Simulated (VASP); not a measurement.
# Ni (Im-3m) in VASP: a series of runs

The runs below take Ni through single point, relaxation of cell and atoms, with r2SCAN.

All numbers are computed with VASP 6.6.1; they aren't measurements. Logs are shortened: lines on timing, memory, paths and dates and some standing lists are left out, and cuts for length are marked.

## Step 1: The cell of the first run

Symmetry: Im-3m, No. 229, cubic system. The conventional cell has a = 2.792 Å, b = 2.792 Å, c = 2.792 Å, α = 90.00°, β = 90.00°, γ = 90.00°. Ni (site symmetry m-3m) has 14 Ni at 2.42 to 2.79 Å within 3.2 Å.

## Step 2: Single point, r2SCAN (volume scaled by 1.04)

POSCAR

```
Ni
1.0
   -1.3961098964      1.3961098964      1.3961098964
    1.3961098964     -1.3961098964      1.3961098964
    1.3961098964      1.3961098964     -1.3961098964
Ni
1
Direct
    0.0000000000      0.0000000000      0.0000000000
```

INCAR.step1

```
  ALGO = Normal
  EDIFF = 1E-4
  ENCUT = 520
  GGA = PE
  ISMEAR = -1
  LASPH = T
  LCHARG = F
  LREAL = F
  LWAVE = T
  NBANDS = 11
  NELM = 100
  PREC = Accurate
  SIGMA = 0.1
```

INCAR.step2

```
  ALGO = Normal
  EDIFF = 1E-7
  ENCUT = 520
  ISIF = 2
  ISMEAR = -1
  ISTART = 1
  LASPH = T
  LCHARG = F
  LMIXTAU = T
  LREAL = F
  LWAVE = F
  METAGGA = R2SCAN
  NBANDS = 11
  NELM = 100
  PREC = Accurate
  SIGMA = 0.1
```

KPOINTS

```
k-points
0
Gamma
  18 18 18
```

Potentials or basis: VASP PAW PBE potentials, release 64 (Ni).

Launch:

```sh
> cat potpaw_PBE.64/Ni/POTCAR > POTCAR
> cp INCAR.step1 INCAR
> mpirun -np 1 vasp_std > vasp.out
> cp INCAR.step2 INCAR
> mpirun -np 1 vasp_std > vasp.out
```

OUTCAR:

```text
EDIFF = 1E-7
   ENCUT = 520
   ISIF = 2
   ISMEAR = -1
   ISTART = 1
   LASPH = T
   LREAL = F
   METAGGA = R2SCAN
   NELM = 100
   PREC = Accurate

 ion  position               nearest neighbor table
   1  0.000  0.000  0.000-

  LATTYP: Found a body centered cubic cell.
 ALAT       =     2.7922197928

  Lattice vectors:

 A1 = (  -1.3961098964,   1.3961098964,   1.3961098964)
 A2 = (   1.3961098964,  -1.3961098964,   1.3961098964)
 A3 = (   1.3961098964,   1.3961098964,  -1.3961098964)

Analysis of symmetry for initial positions (statically):
=====================================================================
 Subroutine PRICEL returns:
 Original cell was already a primitive cell.

 Routine SETGRP: Setting up the symmetry group for a
 body centered cubic supercell.

 Subroutine GETGRP returns: Found 48 space group operations
 (whereof 48 operations were pure point group operations)
 out of a pool of 48 trial point group operations.

The static configuration has the point symmetry O_h .

Analysis of symmetry for dynamics (positions and initial velocities):
=====================================================================
 Subroutine PRICEL returns:
 Original cell was already a primitive cell.

 Routine SETGRP: Setting up the symmetry group for a
 body centered cubic supercell.

 Subroutine GETGRP returns: Found 48 space group operations
 (whereof 48 operations were pure point group operations)
 out of a pool of 48 trial point group operations.

The dynamic configuration has the point symmetry O_h .

 Subroutine INISYM returns: Found 48 space group operations
 (whereof 48 operations are pure point group operations),
 and found     1 'primitive' translations

----------------------------------------------------------------------------------------

                                     Primitive cell

  volume of cell :      10.8848

  direct lattice vectors                    reciprocal lattice vectors
    -1.396109896  1.396109896  1.396109896     0.000000000  0.358137996  0.358137996
     1.396109896 -1.396109896  1.396109896     0.358137996  0.000000000  0.358137996
     1.396109896  1.396109896 -1.396109896     0.358137996  0.358137996  0.000000000

  length of vectors
     2.418133274  2.418133274  2.418133274     0.506483611  0.506483611  0.506483611

  position of ions in fractional coordinates (direct lattice)
     0.000000000  0.000000000  0.000000000

  ion indices of the primitive-cell ions
   primitive index   ion index
                 1           1

----------------------------------------------------------------------------------------

 KPOINTS: k-points

Automatic generation of k-mesh.
 Grid dimensions read from file:
 generate k-points for:   18   18   18

 Generating k-lattice:

  Cartesian coordinates                     Fractional coordinates (reciprocal lattice)
     0.000000000  0.019896555  0.019896555     0.055555556  0.000000000  0.000000000
     0.019896555  0.000000000  0.019896555     0.000000000  0.055555556  0.000000000
     0.019896555  0.019896555  0.000000000     0.000000000  0.000000000  0.055555556

  Length of vectors
     0.028137978  0.028137978  0.028137978

  Shift w.r.t. Gamma in fractional coordinates (k-lattice)
     0.000000000  0.000000000  0.000000000

 Subroutine IBZKPT returns following result:
 ===========================================

 Found    195 irreducible k-points:

 Following reciprocal coordinates:
            Coordinates               Weight
  0.000000  0.000000  0.000000      1.000000
  0.055556  0.000000  0.000000     12.000000
  0.111111  0.000000  0.000000     12.000000
  0.166667  0.000000  0.000000     12.000000
  0.222222  0.000000  0.000000     12.000000
  0.277778  0.000000  0.000000     12.000000
[... 16 lines left out ...]
  0.333333  0.111111  0.000000     48.000000
  0.388889  0.111111  0.000000     48.000000
 [... further k-points ...]
   k-points           NKPTS =    195   k-points in BZ     NKDIM =    195   number of bands    NBANDS=     11
   number of dos      NEDOS =    301   number of ions     NIONS =      1
   total plane-waves  NPLWV =   5832
   dimension x,y,z NGX =    18 NGY =   18 NGZ =   18
   dimension x,y,z NGXF=    36 NGYF=   36 NGZF=   36
   ions per type =               1
   NGX,Y,Z   is equivalent  to a cutoff of  12.37, 12.37, 12.37 a.u.
   NGXF,Y,Z  is equivalent  to a cutoff of  24.75, 24.75, 24.75 a.u.
 SYSTEM =  unknown system
   PREC   = accura    normal or accurate (medium, high low for compatibility)
   ISTART =      1    job   : 0-new  1-cont  2-samecut
   ICHARG =      0    charge: 1-file 2-atom 10-const
   ISPIN  =      1    spin polarized calculation?
   LNONCOLLINEAR =      F non collinear calculations
   LSORBIT =      F    spin-orbit coupling
   LASPH  =      T    aspherical Exc in radial PAW
   ENCUT  =  520.0 eV  38.22 Ry    6.18 a.u.   4.50  4.50  4.50*2*pi/ulx,y,z
   NELM   =    100;   NELMIN=  2; NELMDL=  0     # of ELM steps
   EDIFF  = 0.1E-06   stopping-criterion for ELM
   LREAL  =      F    real-space projection
   EDIFFG = 0.1E-05   stopping-criterion for IOM
   NSW    =      0    number of steps for IOM
   IBRION =     -1    ionic relax: 0-MD 1-quasi-New 2-CG
   NFREE  =      0    steps in history (QN), initial steepest desc. (CG)
   ISIF   =      2    stress and relaxation
   ISYM   =      2    0-nonsym 1-usesym 2-fastsym
   POTIM  = 0.5000    time-step for ionic-motion
   TEBEG  =    0.0;   TEEND  =   0.0 temperature during run
   PSTRESS=    0.0 pullay stress
   NELECT =      10.0000    total number of electrons
   NUPDOWN=      -1.0000    fix difference up-down
   EMIN   =  10.00;   EMAX   =-10.00  energy-range for DOS
   EFERMI =   0.00;   METHOD = LEGACY
   ISMEAR =    -1;   SIGMA  =   0.10  broadening in eV -4-tet -1-fermi 0-gaus
   EFERMI_NEDOS =   21; number of points for ismear=-14 and -15
   IALGO  =     38    algorithm
   IMIX   =      4    mixing-type and parameters
     AMIX     =   0.40;   BMIX     =  1.00
     AMIX_MAG =   1.60;   BMIX_MAG =  1.00
  volume/ion in A,a.u.               =      10.88        73.45
  Fermi-wavevector in a.u.,A,eV,Ry     =   1.591483  3.007466 34.461066  2.532817
  Thomas-Fermi vector in A             =   2.690016
   LORBIT       =      0    0 simple, 1 ext, 2 COOP (PROOUT), +10 PAW based schemes
   METAGGA = R2SCAN    functional components
   LHFCALC =     F    Hartree Fock is set to
   AEXX    =    0.0000 exact exchange contribution
   IVDW    =     0    specifies the selected vdW correction
   LEPSILON=     F    determine dielectric tensor
   LRPA    =     F    only Hartree local field effects (RPA)
 non-spin polarized calculation
  energy-cutoff  :      520.00
  volume of cell :       10.88
 maximum number of plane-waves:       321
 NGX is ok and might be reduce to    18
   NGX =  9   NGY =  9   NGZ =  9

 number of electron       9.9999988 magnetization

 Free energy of the ion-electron system (eV)
  ---------------------------------------------------
  ext. energy  EPLUGINS =         0.00000000
  ---------------------------------------------------
  free energy    TOTEN  =       -11.79721592 eV

  energy without entropy =      -11.73547532  energy(sigma->0) =      -11.76634562

 E-fermi :   8.9569     XC(G=0): -14.3460

 val. band max:        8.9548224695   @ k =  -0.2222   0.2222   0.2222
 cond. band min:       8.9574277995   @ k =  -0.2222   0.2778   0.1667
 fundamental gap:      0.0026053300
 Fermi energy:         8.9569438130

 k-point     1 :       0.0000    0.0000    0.0000
  band No.  band energies     occupation
      1      -0.1795      2.00000
      2       7.0425      2.00000
      3       7.0425      2.00000
      4       7.0425      2.00000
      5       8.2979      1.99726
      6       8.2979      1.99726
      7      36.5548      0.00000
      8      36.5548      0.00000
      9      36.5548      0.00000
     10      41.5900      0.00000
     11      41.5900      0.00000

 k-point     2 :       0.0556    0.0000    0.0000
  band No.  band energies     occupation
      1      -0.0466      2.00000
      2       7.0114      2.00000
      3       7.0397      2.00000
      4       7.1027      2.00000
      5       8.2669      1.99799
      6       8.3003      1.99719
      7      35.4057      0.00000
      8      36.2953      0.00000
      9      36.3541      0.00000
     10      40.6551      0.00000
     11      40.9484      0.00000

 k-point     3 :       0.1111    0.0000    0.0000
  band No.  band energies     occupation
      1       0.3468      2.00000
      2       6.9227      2.00000
      3       7.0227      2.00000
      4       7.2789      2.00000
      5       8.1925      1.99904
      6       8.3080      1.99697
      7      32.8777      0.00000
      8      35.4049      0.00000
      9      35.8789      0.00000
     10      38.7751      0.00000
     11      39.6372      0.00000

 k-point     4 :       0.1667    0.0000    0.0000
  band No.  band energies     occupation
      1       0.9814      2.00000
      2       6.7885      2.00000
      3       6.9742      2.00000
      4       7.5569      2.00000
      5       8.1216      1.99953
      6       8.3223      1.99650
      7      29.9159      0.00000
      8      34.0721      0.00000
      9      35.3292      0.00000
     10      36.7804      0.00000
     11      38.7265      0.00000
[... 239 lines left out ...]
 k-point    22 :       0.2778    0.1111    0.0000
  band No.  band energies     occupation
      1       3.9412      2.00000
      2       6.3104      2.00000
      3       6.7754      2.00000
      4       8.1272      1.99950
      5       8.4887      1.98166
      6       9.1610      0.23005
      7      21.4358      0.00000
      8      27.1645      0.00000
      9      30.9975      0.00000
     10      35.8760      0.00000
     11      40.6454      0.00000

 k-point    23 :       0.3333    0.1111    0.0000
  band No.  band energies     occupation
      1       4.4736      2.00000
      2       6.1957      2.00000
      3       7.1421      2.00000
      4       8.2122      1.99883
      5       8.5702      1.95901
      6       9.7924      0.00047
      7      18.9382      0.00000
      8      26.4839      0.00000
      9      30.1683      0.00000
     10      35.6475      0.00000
     11      40.5589      0.00000

 k-point    24 :       0.3889    0.1111    0.0000
  band No.  band energies     occupation
      1       4.6721      2.00000
      2       6.1242      2.00000
      3       7.5437      2.00000
      4       8.2550      1.99821
      5       8.7058      1.84988
      6      10.5507      0.00000
      7      16.9386      0.00000
      8      26.0583      0.00000
      9      29.6516      0.00000
     10      35.5084      0.00000
     11      40.5028      0.00000

 [... further k-points ...]
[... 5 lines left out ...]
  --------------------------------------------------------------------------------------
  -------------------------------------------------------------------------------------
  Total       -0.5089965     -0.5089965     -0.5089965     -0.0000000      0.0000000     -0.0000000
  in kB      -74.9215222    -74.9215222    -74.9215222     -0.0000000      0.0000000     -0.0000000
  external PRESSURE =     -74.9215222 kB  Pullay stress =       0.0000000 kB

 VOLUME and BASIS-vectors are now :
 -----------------------------------------------------------------------------
  energy-cutoff  :      520.00
  volume of cell :       10.88
      direct lattice vectors                 reciprocal lattice vectors
    -1.396109896  1.396109896  1.396109896     0.000000000  0.358137996  0.358137996
     1.396109896 -1.396109896  1.396109896     0.358137996  0.000000000  0.358137996
     1.396109896  1.396109896 -1.396109896     0.358137996  0.358137996  0.000000000

 POSITION                                       TOTAL-FORCE (eV/Angst)
 -----------------------------------------------------------------------------------
      0.00000      0.00000      0.00000        -0.000000      0.000000      0.000000
 -----------------------------------------------------------------------------------
    total drift:                                0.000000     -0.000000      0.000000

  FREE ENERGIE OF THE ION-ELECTRON SYSTEM (eV)
  ---------------------------------------------------
  free  energy   TOTEN  =       -11.7972159199 eV

  energy  without entropy=      -11.7354753243  energy(sigma->0) =      -11.76634562
```

It took 1.8 min on 1 thread of AMD EPYC 7R43 (Zen 3), shared host; peak memory 0.1 GiB.

What came out:

```
Free energy            : -11.7972 eV
Pressure               : -7.5 GPa
Band gap on the k mesh : zero (band 5 reaches 9.36 eV, above the bottom of band 6 at 8.24 eV)
```

Levels at points of the mesh, in eV from the Fermi level:
```
           k point  band 1  band 2  band 3  band 4  band 5  band 6  band 7  band 8  band 9  band 10
(0.00, 0.00, 0.00)   -9.14   -1.91   -1.91   -1.91   -0.66   -0.66   27.60   27.60   27.60    32.63
(0.50, 0.00, 0.00)   -4.48   -2.89   -0.67   -0.50    0.34    0.41    7.02   20.01   21.19    24.70
(0.50, 0.50, 0.50)   -4.12   -4.12    0.18    0.18    0.18   10.39   10.39   10.39   16.17    16.17
```

Caveat: the PAW data sets were made with another functional, which shifts forces and pressure a little; the run has no spin polarisation. Spin polarisation is off, so any magnetic state and its effect on volume and gap are missing.

## Step 3: Single point, r2SCAN (volume scaled by 1.08)

POSCAR

```
Ni
1.0
   -1.4137840499      1.4137840499      1.4137840499
    1.4137840499     -1.4137840499      1.4137840499
    1.4137840499      1.4137840499     -1.4137840499
Ni
1
Direct
    0.0000000000      0.0000000000      0.0000000000
```

INCAR.step1

```
PREC     = Accurate       # precision mode
ENCUT    = 520            # plane-wave cutoff, eV
ISMEAR   = -1             # smearing method
SIGMA    = 0.1            # smearing width, eV
LREAL    = False          # projectors in reciprocal space
LASPH    = True           # aspherical terms in the spheres
NELM     = 100            # most SCF steps
NBANDS   = 11             # bands
GGA      = PE             # functional
ALGO     = Normal         # electronic algorithm
EDIFF    = 1E-4           # SCF threshold, eV
LWAVE    = True           # write WAVECAR
LCHARG   = False          # write CHGCAR
```

INCAR.step2

```
PREC     = Accurate       # precision mode
ENCUT    = 520            # plane-wave cutoff, eV
EDIFF    = 1E-7           # SCF threshold, eV
ISMEAR   = -1             # smearing method
SIGMA    = 0.1            # smearing width, eV
LREAL    = False          # projectors in reciprocal space
LASPH    = True           # aspherical terms in the spheres
NELM     = 100            # most SCF steps
ALGO     = Normal         # electronic algorithm
ISIF     = 2              # what is computed and relaxed
LWAVE    = False          # write WAVECAR
LCHARG   = False          # write CHGCAR
METAGGA  = R2SCAN         # meta-GGA
LMIXTAU  = True         
NBANDS   = 11             # bands
ISTART   = 1
```

KPOINTS

```
Automatic mesh
0
Gamma
  18 18 18
```

Potentials or basis: VASP PAW PBE potentials, release 64 (Ni).

Launch:

```sh
> cat potpaw_PBE.64/Ni/POTCAR > POTCAR
> cp INCAR.step1 INCAR
> mpirun -np 1 vasp_std > vasp.out
> cp INCAR.step2 INCAR
> mpirun -np 1 vasp_std > vasp.out
```

Run time: 1.8 min. Hardware: 1 thread of AMD EPYC 7R43 (Zen 3), shared host; peak memory 0.1 GiB.

The run converged. Its results:

- Free energy: -11.7691 eV
- Pressure: -13.8 GPa
- Band gap on the k mesh: zero (band 5 reaches 8.82 eV, above the bottom of band 6 at 7.76 eV)

Levels at points of the mesh, in eV from the Fermi level:
```
           k point  band 2  band 3  band 4  band 5  band 6  band 7  band 8  band 9
(0.00, 0.00, 0.00)   -1.81   -1.81   -1.81   -0.63   -0.63   27.19   27.19   27.19
(0.50, 0.00, 0.00)   -2.73   -0.64   -0.48    0.38    0.40    6.74   19.66   20.62
(0.50, 0.50, 0.50)   -3.90    0.17    0.17    0.17   10.15   10.15   10.15   15.81
```

Caveat: the PAW data sets were made with another functional, which shifts forces and pressure a little; the run has no spin polarisation.

## Step 4: Single point, r2SCAN (volume scaled by 1.12)

POSCAR

```
Ni
1.0
   -1.4310270181      1.4310270181      1.4310270181
    1.4310270181     -1.4310270181      1.4310270181
    1.4310270181      1.4310270181     -1.4310270181
Ni
1
Direct
    0.0000000000      0.0000000000      0.0000000000
```

INCAR.step1

```
PREC = Accurate
ENCUT = 520
ISMEAR = -1
SIGMA = 0.1
LREAL = F
LASPH = T
NELM = 100
NBANDS = 11
GGA = PE
ALGO = Normal
EDIFF = 1E-4
LWAVE = T
LCHARG = F
```

INCAR.step2

```
PREC = Accurate
ENCUT = 520
EDIFF = 1E-7
ISMEAR = -1
SIGMA = 0.1
LREAL = F
LASPH = T
NELM = 100
ALGO = Normal
ISIF = 2
LWAVE = F
LCHARG = F
METAGGA = R2SCAN
LMIXTAU = T
NBANDS = 11
ISTART = 1
```

KPOINTS is that of step 3.

Launch:

```sh
> cat potpaw_PBE.64/Ni/POTCAR > POTCAR
> cp INCAR.step1 INCAR
> mpirun -np 1 vasp_std > vasp.out
> cp INCAR.step2 INCAR
> mpirun -np 1 vasp_std > vasp.out
```

It took 96 s on 1 thread of AMD EPYC 7R43 (Zen 3), shared host; peak memory 0.1 GiB.

Results (log left out):

```yaml
Free_energy: -11.7263 eV
Pressure: -18.8 GPa
Band_gap_on_the_k_mesh: zero (band 5 reaches 8.32 eV, above the bottom of band 6 at 7.31 eV)
```

Levels at points of the mesh, in eV from the Fermi level:
```csv
k point,band 1,band 2,band 3,band 4,band 5,band 6,band 7,band 8,band 9,band 10
"(0.00, 0.00, 0.00)",-8.62,-1.72,-1.72,-1.72,-0.60,-0.60,26.79,26.79,26.79,31.35
"(0.50, 0.00, 0.00)",-4.06,-2.59,-0.61,-0.46,0.36,0.45,6.47,19.32,20.08,23.61
"(0.50, 0.50, 0.50)",-3.69,-3.69,0.16,0.16,0.16,9.93,9.93,9.93,15.46,15.46
```

Caveat: the PAW data sets were made with another functional, which shifts forces and pressure a little; the run has no spin polarisation.

(Continued in part 2 of 2.)
